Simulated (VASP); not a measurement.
# Y2PdO4 (R-3m) in VASP: single point with PBE

Aim: the single point of Y2PdO4 with PBE.

Everything below comes from runs of VASP 6.6.1. Logs are shortened: lines on timing, memory, paths and dates and some standing lists are left out, and cuts for length are marked.

## Step 1: The cell of the first run

The structure is trigonal, space group R-3m (No. 166). The conventional cell has a = 4.442 Å, b = 4.442 Å, c = 21.622 Å, α = 90.00°, β = 90.00°, γ = 120.00°. Within 2.5 Å of Y (site symmetry 3m) lie 1 O at 1.91 Å. Within 4.0 Å of Pd (site symmetry -3m) lie 6 Y at 3.07 Å and 6 O at 3.83 Å. Within 2.5 Å of O (site symmetry -3m) lie 2 Y at 1.91 Å and 6 O at 2.22 Å. O (site symmetry 2/m) has 6 O at 2.22 Å and 4 Y at 2.93 Å within 3.0 Å.

The cell was generated, and may not be a known phase.

## Step 2: Single point, PBE

INCAR

```
PREC = Accurate
ENCUT = 600
EDIFF = 1E-6
ISMEAR = 0
SIGMA = 0.15
LREAL = False
LASPH = True
NELM = 120
ALGO = Normal
ISIF = 2
LWAVE = False
LCHARG = False
GGA = PE
NBANDS = 37
GGA_COMPAT = False
```

KPOINTS

```
Automatic mesh
0
Gamma
  3 3 3
```

POSCAR

```
Y2PdO4
1.0
    2.2209693040      1.2822772255      7.2073652319
   -2.2209693040      1.2822772255      7.2073652319
    0.0000000000     -2.5645544510      7.2073652319
Y Pd O
2 1 4
Direct
    0.4117902231      0.4117902231      0.4117902231
    0.5882097769      0.5882097769      0.5882097769
    0.0000000000      0.0000000000      0.0000000000
    0.5000000000      0.5000000000      0.5000000000
    0.0000000000      0.0000000000      0.5000000000
    0.5000000000      0.0000000000      0.0000000000
    0.0000000000      0.5000000000      0.0000000000
```

Potentials or basis: VASP PAW PBE potentials, release 64 (Y_sv, Pd, O).

Started as:

```bash
> cat potpaw_PBE.64/Y_sv/POTCAR potpaw_PBE.64/Pd/POTCAR potpaw_PBE.64/O/POTCAR > POTCAR
> mpirun -np 1 vasp_std > vasp.out
```

OUTCAR:

```text
PREC = Accurate
   ENCUT = 600
   EDIFF = 1E-6
   ISMEAR = 0
   LREAL = False
   LASPH = True
   NELM = 120
   ISIF = 2
   GGA = PE

 ion  position               nearest neighbor table
   1  0.412  0.412  0.412-   4 1.91   6 2.93   6 2.93   7 2.93   7 2.93   5 2.93   5 2.93   3 3.07
                             3 3.07   3 3.07   2 3.81   2 4.25   2 4.25   2 4.25
   2  0.588  0.588  0.588-   4 1.91   6 2.93   7 2.93   6 2.93   7 2.93   5 2.93   5 2.93   3 3.07
                             3 3.07   3 3.07   1 3.81   1 4.25   1 4.25   1 4.25
   3  0.000  0.000  0.000-   2 3.07   1 3.07   2 3.07   2 3.07   1 3.07   1 3.07
   4  0.500  0.500  0.500-   1 1.91   2 1.91
   5  0.000  0.000  0.500-   2 2.93   2 2.93   1 2.93   1 2.93
   6  0.500  0.000  0.000-   2 2.93   2 2.93   1 2.93   1 2.93
   7  0.000  0.500  0.000-   2 2.93   2 2.93   1 2.93   1 2.93

  LATTYP: Found a trigonal (rhomboedric) cell.
 ALAT       =     7.6500361514
 COS(alpha) =     0.8314269545

  Lattice vectors:

 A1 = (   2.2209693040,   1.2822772255,   7.2073652319)
 A2 = (  -2.2209693040,   1.2822772255,   7.2073652319)
 A3 = (   0.0000000000,  -2.5645544510,   7.2073652319)

Analysis of symmetry for initial positions (statically):
=====================================================================
 Subroutine PRICEL returns:
 Original cell was already a primitive cell.

 Routine SETGRP: Setting up the symmetry group for a
 trigonal (rhombohedral) supercell.

 Subroutine GETGRP returns: Found 12 space group operations
 (whereof 12 operations were pure point group operations)
 out of a pool of 12 trial point group operations.

The static configuration has the point symmetry D_3d.

Analysis of symmetry for dynamics (positions and initial velocities):
=====================================================================
 Subroutine PRICEL returns:
 Original cell was already a primitive cell.

 Routine SETGRP: Setting up the symmetry group for a
 trigonal (rhombohedral) supercell.

 Subroutine GETGRP returns: Found 12 space group operations
 (whereof 12 operations were pure point group operations)
 out of a pool of 12 trial point group operations.

The dynamic configuration has the point symmetry D_3d.

 Subroutine INISYM returns: Found 12 space group operations
 (whereof 12 operations are pure point group operations),
 and found     1 'primitive' translations

----------------------------------------------------------------------------------------

                                     Primitive cell

  volume of cell :     123.1551

  direct lattice vectors                    reciprocal lattice vectors
     2.220969304  1.282277225  7.207365232     0.225126930  0.129977093  0.046248986
    -2.220969304  1.282277225  7.207365232    -0.225126930  0.129977093  0.046248986
     0.000000000 -2.564554451  7.207365232     0.000000000 -0.259954187  0.046248986

  length of vectors
     7.650036151  7.650036151  7.650036151     0.264036262  0.264036262  0.264036262

  position of ions in fractional coordinates (direct lattice)
     0.411790223  0.411790223  0.411790223
     0.588209777  0.588209777  0.588209777
     0.000000000  0.000000000  0.000000000
     0.500000000  0.500000000  0.500000000
     0.000000000  0.000000000  0.500000000
     0.500000000  0.000000000  0.000000000
     0.000000000  0.500000000  0.000000000

  ion indices of the primitive-cell ions
   primitive index   ion index
                 1           1
                 2           2
                 3           3
                 4           4
                 5           5
                 6           6
                 7           7

----------------------------------------------------------------------------------------

 KPOINTS: Automatic mesh

Automatic generation of k-mesh.
 Grid dimensions read from file:
 generate k-points for:    3    3    3

 Generating k-lattice:

  Cartesian coordinates                     Fractional coordinates (reciprocal lattice)
     0.075042310  0.043325698  0.015416329     0.333333333  0.000000000  0.000000000
    -0.075042310  0.043325698  0.015416329     0.000000000  0.333333333  0.000000000
     0.000000000 -0.086651396  0.015416329     0.000000000  0.000000000  0.333333333

  Length of vectors
     0.088012087  0.088012087  0.088012087

  Shift w.r.t. Gamma in fractional coordinates (k-lattice)
     0.000000000  0.000000000  0.000000000

 Subroutine IBZKPT returns following result:
 ===========================================

 Found      6 irreducible k-points:

 Following reciprocal coordinates:
            Coordinates               Weight
  0.000000  0.000000  0.000000      1.000000
  0.333333  0.000000  0.000000      6.000000
  0.333333  0.333333  0.000000      6.000000
 -0.333333  0.333333  0.000000      6.000000
  0.333333  0.333333  0.333333      2.000000
 -0.333333  0.333333  0.333333      6.000000
   k-points           NKPTS =      6   k-points in BZ     NKDIM =      6   number of bands    NBANDS=     37
   number of dos      NEDOS =    301   number of ions     NIONS =      7
   total plane-waves  NPLWV = 262144
   dimension x,y,z NGX =    64 NGY =   64 NGZ =   64
   dimension x,y,z NGXF=   128 NGYF=  128 NGZF=  128
   ions per type =               2   1   4
   NGX,Y,Z   is equivalent  to a cutoff of  13.91, 13.91, 13.91 a.u.
   NGXF,Y,Z  is equivalent  to a cutoff of  27.82, 27.82, 27.82 a.u.
 SYSTEM =  unknown system
   PREC   = accura    normal or accurate (medium, high low for compatibility)
   ISTART =      0    job   : 0-new  1-cont  2-samecut
   ICHARG =      2    charge: 1-file 2-atom 10-const
   ISPIN  =      1    spin polarized calculation?
   LNONCOLLINEAR =      F non collinear calculations
   LSORBIT =      F    spin-orbit coupling
   LASPH  =      T    aspherical Exc in radial PAW
   ENCUT  =  600.0 eV  44.10 Ry    6.64 a.u.  15.28 15.28 15.28*2*pi/ulx,y,z
   NELM   =    120;   NELMIN=  2; NELMDL= -5     # of ELM steps
   EDIFF  = 0.1E-05   stopping-criterion for ELM
   LREAL  =      F    real-space projection
   EDIFFG = 0.1E-04   stopping-criterion for IOM
   NSW    =      0    number of steps for IOM
   IBRION =     -1    ionic relax: 0-MD 1-quasi-New 2-CG
   NFREE  =      0    steps in history (QN), initial steepest desc. (CG)
   ISIF   =      2    stress and relaxation
   ISYM   =      2    0-nonsym 1-usesym 2-fastsym
   POTIM  = 0.5000    time-step for ionic-motion
   TEBEG  =    0.0;   TEEND  =   0.0 temperature during run
   PSTRESS=    0.0 pullay stress
   NELECT =      56.0000    total number of electrons
   NUPDOWN=      -1.0000    fix difference up-down
   EMIN   =  10.00;   EMAX   =-10.00  energy-range for DOS
   EFERMI =   0.00;   METHOD = LEGACY
   ISMEAR =     0;   SIGMA  =   0.15  broadening in eV -4-tet -1-fermi 0-gaus
   EFERMI_NEDOS =   21; number of points for ismear=-14 and -15
   IALGO  =     38    algorithm
   IMIX   =      4    mixing-type and parameters
     AMIX     =   0.40;   BMIX     =  1.00
     AMIX_MAG =   1.60;   BMIX_MAG =  1.00
  volume/ion in A,a.u.               =      17.59       118.73
  Fermi-wavevector in a.u.,A,eV,Ry     =   1.258887  2.378951 21.562465  1.584796
  Thomas-Fermi vector in A             =   2.392474
   LORBIT       =      0    0 simple, 1 ext, 2 COOP (PROOUT), +10 PAW based schemes
   GGA     = PE    functional components
   LHFCALC =     F    Hartree Fock is set to
   AEXX    =    0.0000 exact exchange contribution
   IVDW    =     0    specifies the selected vdW correction
   LEPSILON=     F    determine dielectric tensor
   LRPA    =     F    only Hartree local field effects (RPA)
 non-spin polarized calculation
 Gauss-broadening in eV      SIGMA  =   0.15
  energy-cutoff  :      600.00
  volume of cell :      123.16
 maximum number of plane-waves:      4135
 NGX is ok and might be reduce to    64

 number of electron      55.9999993 magnetization

 Free energy of the ion-electron system (eV)
  ---------------------------------------------------
  ext. energy  EPLUGINS =         0.00000000
  ---------------------------------------------------
  free energy    TOTEN  =       -39.28286275 eV

  energy without entropy =      -39.19854452  energy(sigma->0) =      -39.24070363

 E-fermi :   3.1095     XC(G=0):  -9.8702

 val. band max:        3.0288471734   @ k =   0.3333   0.3333   0.0000
 cond. band min:       3.2509083852   @ k =  -0.3333   0.3333   0.0000
 fundamental gap:      0.2220612118
 Fermi energy:         3.1095230475

 k-point     1 :       0.0000    0.0000    0.0000
  band No.  band energies     occupation
      1     -39.8027      2.00000
      2     -39.7836      2.00000
      3     -21.0709      2.00000
      4     -19.9945      2.00000
      5     -19.7555      2.00000
      6     -19.7555      2.00000
[... 29 lines left out ...]
     36       6.3116      0.00000
     37       6.7603      0.00000

 k-point     2 :       0.3333    0.0000    0.0000
  band No.  band energies     occupation
      1     -39.8000      2.00000
      2     -39.7830      2.00000
      3     -21.0211      2.00000
      4     -20.0044      2.00000
      5     -19.8119      2.00000
      6     -19.7699      2.00000
[... 29 lines left out ...]
     36       6.9092      0.00000
     37       7.0003      0.00000

 k-point     3 :       0.3333    0.3333    0.0000
  band No.  band energies     occupation
      1     -39.7994      2.00000
      2     -39.7836      2.00000
      3     -21.0145      2.00000
      4     -20.0141      2.00000
      5     -19.8047      2.00000
      6     -19.7772      2.00000
[... 29 lines left out ...]
     36       6.7594      0.00000
     37       7.0479      0.00000

 k-point     4 :      -0.3333    0.3333    0.0000
  band No.  band energies     occupation
      1     -39.7985      2.00000
      2     -39.7830      2.00000
      3     -20.9935      2.00000
      4     -20.0126      2.00000
      5     -19.8117      2.00000
      6     -19.8011      2.00000
[... 29 lines left out ...]
     36       6.4157      0.00000
     37       7.3728      0.00000

 k-point     5 :       0.3333    0.3333    0.3333
  band No.  band energies     occupation
      1     -39.8002      2.00000
      2     -39.7860      2.00000
      3     -21.0467      2.00000
      4     -20.0313      2.00000
      5     -19.7659      2.00000
      6     -19.7659      2.00000
[... 29 lines left out ...]
     36       6.7493      0.00000
     37       6.7493      0.00000

 k-point     6 :      -0.3333    0.3333    0.3333
  band No.  band energies     occupation
      1     -39.7985      2.00000
      2     -39.7845      2.00000
      3     -21.0063      2.00000
      4     -20.0265      2.00000
      5     -19.8104      2.00000
      6     -19.7771      2.00000
[... 29 lines left out ...]
     36       6.7105      0.00000
     37       6.8941      0.00000

------------------------ aborting loop because EDIFF is reached ----------------------------------------

  FORCE on cell =-STRESS in cart. coord.  units (eV):
  Direction    XX          YY          ZZ          XY          YZ          ZX
  --------------------------------------------------------------------------------------
  -------------------------------------------------------------------------------------
  Total       -0.0963513     -0.0963513      0.4581977      0.0000000     -0.0000000      0.0000000
  in kB       -1.2534753     -1.2534753      5.9608918      0.0000000     -0.0000000      0.0000000
  external PRESSURE =       1.1513137 kB  Pullay stress =       0.0000000 kB

 VOLUME and BASIS-vectors are now :
 -----------------------------------------------------------------------------
  energy-cutoff  :      600.00
  volume of cell :      123.16
      direct lattice vectors                 reciprocal lattice vectors
     2.220969304  1.282277225  7.207365232     0.225126930  0.129977093  0.046248986
    -2.220969304  1.282277225  7.207365232    -0.225126930  0.129977093  0.046248986
     0.000000000 -2.564554451  7.207365232     0.000000000 -0.259954187  0.046248986

 POSITION                                       TOTAL-FORCE (eV/Angst)
 -----------------------------------------------------------------------------------
      0.00000      0.00000      8.90377        -0.000000     -0.000000     -0.074659
      0.00000      0.00000     12.71833        -0.000000      0.000000      0.074659
      0.00000      0.00000      0.00000        -0.000000      0.000000      0.000000
      0.00000      0.00000     10.81105         0.000000      0.000000      0.000000
      0.00000     -1.28228      3.60368        -0.000000     -0.000000      0.000000
      1.11048      0.64114      3.60368        -0.000000      0.000000      0.000000
     -1.11048      0.64114      3.60368         0.000000     -0.000000      0.000000
 -----------------------------------------------------------------------------------
    total drift:                               -0.000000     -0.000000      0.000000

  FREE ENERGIE OF THE ION-ELECTRON SYSTEM (eV)
  ---------------------------------------------------
  free  energy   TOTEN  =       -39.2828627467 eV

  energy  without entropy=      -39.1985445217  energy(sigma->0) =      -39.24070363
```

Run time: 4.5 min. Hardware: 1 thread of Intel Xeon 8481C, shared host; peak memory 0.58 GiB.

What came out:

| Item | Value |
| --- | --- |
| Free energy | -39.2829 eV |
| Pressure | 0.1 GPa |
| Largest force | 0.075 eV/Å |
| Band gap on the k mesh | zero (bands 28 and 29 overlap by 0.52 eV) |

Forces on the atoms (eV/Å):
```
Y    0.000  0.000 -0.075
Y    0.000  0.000  0.075
Pd   0.000  0.000  0.000
O    0.000  0.000  0.000
O    0.000  0.000  0.000
O    0.000  0.000  0.000
O    0.000  0.000  0.000
```

Caveat: the k points lie up to 0.55 Å⁻¹ apart, too coarse for converged energies and pressures of a metal.

The gap in the log of VASP goes by the Fermi energy; the results here count the filled bands.